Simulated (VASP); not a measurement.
# MnF2 (P-3m1) in VASP: further runs

The runs below take MnF2 through single point, relaxation of shape and atoms at fixed volume, with PBE+U.

Program: VASP 6.6.1. These are calculated values, not measurements. Logs are shortened: lines on timing, memory, paths and dates and some standing lists are left out, and cuts for length are marked.

## (1) The cell of the first run

The structure is trigonal, space group P-3m1 (No. 164). The conventional cell has a = 3.374 Å, b = 3.374 Å, c = 4.958 Å, α = 90.00°, β = 90.00°, γ = 120.00°. Within 2.9 Å of Mn (site symmetry -3m) lie 6 F at 2.17 Å. Within 2.9 Å of F (site symmetry 3m) lie 3 Mn at 2.17 Å and 3 F at 2.74 Å.

## (2) Single point, PBE+U, collinear spin, ferromagnetic start

Input file INCAR:

```
SYSTEM = MnF2
PREC = Accurate
ENCUT = 700
EDIFF = 1E-6
ISMEAR = 0
SIGMA = 0.05
LREAL = .False.
LASPH = .True.
NELM = 200
ALGO = Normal
ISIF = 2
LWAVE = .False.
LCHARG = .False.
ISPIN = 2
MAGMOM = 4.73 0 0
LORBIT = 11
LMAXMIX = 4
LDAU = .True.
LDAUTYPE = 2
LDAUL = 2 -1
LDAUU = 3.9 0
LDAUJ = 0 0
LDAUPRINT = 1
GGA = PE
NBANDS = 26
GGA_COMPAT = .False.
```

Input file KPOINTS:

```
Automatic mesh
0
Gamma
  8 8 6
  0 0 0
```

Input file POSCAR:

```
MnF2
1.0
    3.3743128661      0.0000000000      0.0000000000
   -1.6871564330      2.9222406624      0.0000000000
    0.0000000000      0.0000000000      4.9576215098
Mn F
1 2
Direct
    0.0000000000      0.0000000000      0.0000000000
    0.3333333333      0.6666666667      0.1942625801
    0.6666666667      0.3333333333      0.8057374199
```

Potentials or basis: VASP PAW PBE potentials, release 64 (Mn_sv, F).

Command:

```sh
$ cat potpaw_PBE.64/Mn_sv/POTCAR potpaw_PBE.64/F/POTCAR > POTCAR
$ mpirun -np 1 vasp_std > vasp.out
```

OUTCAR:

```text
SYSTEM = MnF2
   PREC = Accurate
   ENCUT = 700
   EDIFF = 1E-6
   ISMEAR = 0
   LREAL = .False.
   LASPH = .True.
   NELM = 200
   ISIF = 2
   ISPIN = 2
   LORBIT = 11
   GGA = PE

 ion  position               nearest neighbor table
   1  0.000  0.000  0.000-   2 2.17   3 2.17   3 2.17   2 2.17   3 2.17   2 2.17
   2  0.333  0.667  0.194-   1 2.17   1 2.17   1 2.17
   3  0.667  0.333  0.806-   1 2.17   1 2.17   1 2.17

  LATTYP: Found a hexagonal cell.
 ALAT       =     3.3743128661
 C/A-ratio  =     1.4692240188

  Lattice vectors:

 A1 = (   3.3743128661,   0.0000000000,   0.0000000000)
 A2 = (  -1.6871564330,   2.9222406624,   0.0000000000)
 A3 = (   0.0000000000,   0.0000000000,   4.9576215098)

Analysis of symmetry for initial positions (statically):
=====================================================================
 Subroutine PRICEL returns:
 Original cell was already a primitive cell.

 Routine SETGRP: Setting up the symmetry group for a
 hexagonal supercell.

 Subroutine GETGRP returns: Found 12 space group operations
 (whereof 12 operations were pure point group operations)
 out of a pool of 24 trial point group operations.

The static configuration has the point symmetry D_3d.

Analysis of symmetry for dynamics (positions and initial velocities):
=====================================================================
 Subroutine PRICEL returns:
 Original cell was already a primitive cell.

 Routine SETGRP: Setting up the symmetry group for a
 hexagonal supercell.

 Subroutine GETGRP returns: Found 12 space group operations
 (whereof 12 operations were pure point group operations)
 out of a pool of 24 trial point group operations.

The dynamic configuration has the point symmetry D_3d.

Analysis of structural, dynamic, and magnetic symmetry:
=====================================================================
 Subroutine PRICEL returns:
 Original cell was already a primitive cell.

 Routine SETGRP: Setting up the symmetry group for a
 hexagonal supercell.

 Subroutine GETGRP returns: Found 12 space group operations
 (whereof 12 operations were pure point group operations)
 out of a pool of 24 trial point group operations.

The overall configuration has the point symmetry D_3d.

 Subroutine INISYM returns: Found 12 space group operations
 (whereof 12 operations are pure point group operations),
 and found     1 'primitive' translations

----------------------------------------------------------------------------------------

                                     Primitive cell

  volume of cell :      48.8849

  direct lattice vectors                    reciprocal lattice vectors
     3.374312866  0.000000000  0.000000000     0.296356633  0.171101582  0.000000000
    -1.687156433  2.922240662  0.000000000     0.000000000  0.342203164  0.000000000
     0.000000000  0.000000000  4.957621510     0.000000000  0.000000000  0.201709630

  length of vectors
     3.374312866  3.374312866  4.957621510     0.342203164  0.342203164  0.201709630

  position of ions in fractional coordinates (direct lattice)
     0.000000000  0.000000000  0.000000000
     0.333333333  0.666666667  0.194262580
     0.666666667  0.333333333  0.805737420

  ion indices of the primitive-cell ions
   primitive index   ion index
                 1           1
                 2           2
[... 72 lines left out ...]
   NELM   =    200;   NELMIN=  2; NELMDL= -5     # of ELM steps
   EDIFF  = 0.1E-05   stopping-criterion for ELM
   LREAL  =      F    real-space projection
   EDIFFG = 0.1E-04   stopping-criterion for IOM
   NSW    =      0    number of steps for IOM
   IBRION =     -1    ionic relax: 0-MD 1-quasi-New 2-CG
   NFREE  =      0    steps in history (QN), initial steepest desc. (CG)
   ISIF   =      2    stress and relaxation
   ISYM   =      2    0-nonsym 1-usesym 2-fastsym
   POTIM  = 0.5000    time-step for ionic-motion
   TEBEG  =    0.0;   TEEND  =   0.0 temperature during run
   PSTRESS=    0.0 pullay stress
   NELECT =      29.0000    total number of electrons
   NUPDOWN=      -1.0000    fix difference up-down
   EMIN   =  10.00;   EMAX   =-10.00  energy-range for DOS
   EFERMI =   0.00;   METHOD = LEGACY
   ISMEAR =     0;   SIGMA  =   0.05  broadening in eV -4-tet -1-fermi 0-gaus
   EFERMI_NEDOS =   21; number of points for ismear=-14 and -15
   IALGO  =     38    algorithm
   IMIX   =      4    mixing-type and parameters
     AMIX     =   0.40;   BMIX     =  1.00
     AMIX_MAG =   1.60;   BMIX_MAG =  1.00
  volume/ion in A,a.u.               =      16.29       109.96
  Fermi-wavevector in a.u.,A,eV,Ry     =   1.375570  2.599450 25.744835  1.892192
  Thomas-Fermi vector in A             =   2.500893
   LORBIT       =     11    0 simple, 1 ext, 2 COOP (PROOUT), +10 PAW based schemes
 LDA+U is selected, type is set to LDAUTYPE =  2
   angular momentum for each species LDAUL =     2   -1
   U (eV)           for each species LDAUU =   3.9  0.0
   J (eV)           for each species LDAUJ =   0.0  0.0
   GGA     = PE    functional components
   LHFCALC =     F    Hartree Fock is set to
   AEXX    =    0.0000 exact exchange contribution
   IVDW    =     0    specifies the selected vdW correction
   LEPSILON=     F    determine dielectric tensor
   LRPA    =     F    only Hartree local field effects (RPA)
 spin polarized calculation
 Gauss-broadening in eV      SIGMA  =   0.05
  energy-cutoff  :      700.00
  volume of cell :       48.88
 maximum number of plane-waves:      2092
 NGX is ok and might be reduce to    30

atom =   1  type =  1  l = 2

 onsite density matrix

spin component  1

  0.9358  0.0000 -0.0000 -0.0142 -0.0000
  0.0000  0.9352 -0.0000  0.0000 -0.0142
 -0.0000 -0.0000  0.9189  0.0000  0.0000
 -0.0142  0.0000  0.0000  0.9352 -0.0000
 -0.0000 -0.0142  0.0000 -0.0000  0.9358

spin component  2

  0.0248  0.0000 -0.0000 -0.0152  0.0000
  0.0000  0.0224 -0.0000  0.0000 -0.0152
 -0.0000 -0.0000  0.0087  0.0000  0.0000
 -0.0152  0.0000  0.0000  0.0224 -0.0000
  0.0000 -0.0152  0.0000 -0.0000  0.0248

 occupancies and eigenvectors

  o =  0.0084  v =  0.0000  0.0000  0.0000  0.0000  0.0000  0.6108 -0.3185  0.0000  0.6629 -0.2934      0.0000  0.0000  0.0000  0.0000  0.0000  0.0000  0.0000  0.0000  0.0000  0.0000
  o =  0.0084  v =  0.0000  0.0000  0.0000  0.0000  0.0000 -0.2934 -0.6629  0.0000 -0.3185 -0.6108      0.0000  0.0000  0.0000  0.0000  0.0000  0.0000  0.0000  0.0000  0.0000  0.0000
  o =  0.0087  v =  0.0000  0.0000  0.0000  0.0000  0.0000  0.0000 -0.0000 -1.0000  0.0000 -0.0000      0.0000  0.0000  0.0000  0.0000  0.0000  0.0000  0.0000  0.0000  0.0000  0.0000
  o =  0.0388  v =  0.0000  0.0000  0.0000  0.0000  0.0000 -0.6640 -0.2914  0.0000  0.6117  0.3163      0.0000  0.0000  0.0000  0.0000  0.0000  0.0000  0.0000  0.0000  0.0000  0.0000
  o =  0.0388  v =  0.0000  0.0000  0.0000  0.0000  0.0000  0.3163 -0.6117  0.0000 -0.2914  0.6640      0.0000  0.0000  0.0000  0.0000  0.0000  0.0000  0.0000  0.0000  0.0000  0.0000
  o =  0.9189  v = -0.0000  0.0000 -1.0000 -0.0000  0.0000  0.0000  0.0000  0.0000  0.0000  0.0000      0.0000  0.0000  0.0000  0.0000  0.0000  0.0000  0.0000  0.0000  0.0000  0.0000
  o =  0.9213  v = -0.6313  0.3070  0.0000 -0.6459  0.3000  0.0000  0.0000  0.0000  0.0000  0.0000      0.0000  0.0000  0.0000  0.0000  0.0000  0.0000  0.0000  0.0000  0.0000  0.0000
  o =  0.9213  v =  0.3000  0.6459  0.0000  0.3070  0.6313  0.0000  0.0000  0.0000  0.0000  0.0000      0.0000  0.0000  0.0000  0.0000  0.0000  0.0000  0.0000  0.0000  0.0000  0.0000
  o =  0.9497  v = -0.6459 -0.3000  0.0000  0.6313  0.3070  0.0000  0.0000  0.0000  0.0000  0.0000      0.0000  0.0000  0.0000  0.0000  0.0000  0.0000  0.0000  0.0000  0.0000  0.0000
  o =  0.9497  v =  0.3070 -0.6313  0.0000 -0.3000  0.6459  0.0000  0.0000  0.0000  0.0000  0.0000      0.0000  0.0000  0.0000  0.0000  0.0000  0.0000  0.0000  0.0000  0.0000  0.0000

 number of electron      29.0000001 magnetization       5.0000009

 Free energy of the ion-electron system (eV)
  ---------------------------------------------------
  ext. energy  EPLUGINS =         0.00000000
  ---------------------------------------------------
  free energy    TOTEN  =       -18.55793624 eV

  energy without entropy =      -18.55793624  energy(sigma->0) =      -18.55793624

 E-fermi :   1.0927     XC(G=0):  -8.4857

 val. band max:        0.5702099122   @ k =   0.0000   0.0000   0.5000
 cond. band min:       3.5924939071   @ k =   0.0000   0.0000   0.0000
 fundamental gap:      3.0222839949
 Fermi energy:         1.0926887611

 spin component 1

 k-point     1 :       0.0000    0.0000    0.0000
  band No.  band energies     occupation
      1     -79.1091      1.00000
      2     -47.9401      1.00000
      3     -47.8375      1.00000
      4     -47.8375      1.00000
      5     -21.7506      1.00000
      6     -21.1361      1.00000
[... 1385 lines left out ...]
     25      19.1111      0.00000
     26      20.8447      0.00000

 [... further k-points ...]

------------------------ aborting loop because EDIFF is reached ----------------------------------------

  FORCE on cell =-STRESS in cart. coord.  units (eV):
  Direction    XX          YY          ZZ          XY          YZ          ZX
  --------------------------------------------------------------------------------------
  -------------------------------------------------------------------------------------
  Total       -0.4767573     -0.4767573     -0.2709218     -0.0000000      0.0000000     -0.0000000
  in kB      -15.6254739    -15.6254739     -8.8793237     -0.0000000      0.0000000     -0.0000000
  external PRESSURE =     -13.3767572 kB  Pullay stress =       0.0000000 kB

 VOLUME and BASIS-vectors are now :
 -----------------------------------------------------------------------------
  energy-cutoff  :      700.00
  volume of cell :       48.88
      direct lattice vectors                 reciprocal lattice vectors
     3.374312866  0.000000000  0.000000000     0.296356633  0.171101582  0.000000000
    -1.687156433  2.922240662  0.000000000     0.000000000  0.342203164  0.000000000
     0.000000000  0.000000000  4.957621510     0.000000000  0.000000000  0.201709630

 POSITION                                       TOTAL-FORCE (eV/Angst)
 -----------------------------------------------------------------------------------
      0.00000      0.00000      0.00000         0.000000      0.000000      0.000000
     -0.00000      1.94816      0.96308         0.000000     -0.000000     -0.079581
      1.68716      0.97408      3.99454        -0.000000      0.000000      0.079581
 -----------------------------------------------------------------------------------
    total drift:                                0.000000     -0.000000      0.000000

  FREE ENERGIE OF THE ION-ELECTRON SYSTEM (eV)
  ---------------------------------------------------
  free  energy   TOTEN  =       -18.5579362405 eV

  energy  without entropy=      -18.5579362405  energy(sigma->0) =      -18.55793624

 total charge

# of ion       s       p       d       tot
------------------------------------------
    1        2.087   5.998   4.742  12.826
    2        1.730   4.359   0.000   6.089
    3        1.730   4.359   0.000   6.089
--------------------------------------------------
tot          5.547  14.715   4.742  25.004

 magnetization (x)

# of ion       s       p       d       tot
------------------------------------------
    1        0.017   0.013   4.540   4.569
    2        0.006   0.054   0.000   0.060
    3        0.006   0.054   0.000   0.060
--------------------------------------------------
tot          0.028   0.120   4.540   4.689
```

Run time: 4.1 min. Hardware: 1 thread of Intel Xeon Platinum 8259CL at 2.50GHz (Skylake/Cascade Lake), shared host; peak memory 0.31 GiB.

What came out:

```
Free energy                                           : -18.5579 eV
Pressure                                              : -1.3 GPa
Largest force                                         : 0.080 eV/Å
Band gap on the k mesh                                : 3.02 eV (least direct gap 3.04 eV)
Net moment                                            : 5.00 μB per cell
Site moments                                          : Mn +4.57; F +0.06 μB
Valence electrons inside the program's atomic spheres : Mn 12.83; F 6.09
```

Forces on the atoms (eV/Å):
```
Mn   0.000  0.000  0.000
F    0.000  0.000 -0.080
F    0.000  0.000  0.080
```

Stress tensor (GPa, compression positive):
```
-1.56  0.00  0.00
 0.00 -1.56  0.00
 0.00  0.00 -0.89
```

Eigenvalues of the final occupation matrices:
```
    site  spin  trace               eigenvalues
site 1 d     1   4.66  0.92 0.92 0.92 0.95 0.95
site 1 d     2   0.10  0.01 0.01 0.01 0.04 0.04
```

Caveat: a cell with one magnetic atom can't hold antiferromagnetic order, which such compounds often take. A k mesh can miss the band edges.

(Continued in part 2 of 2.)
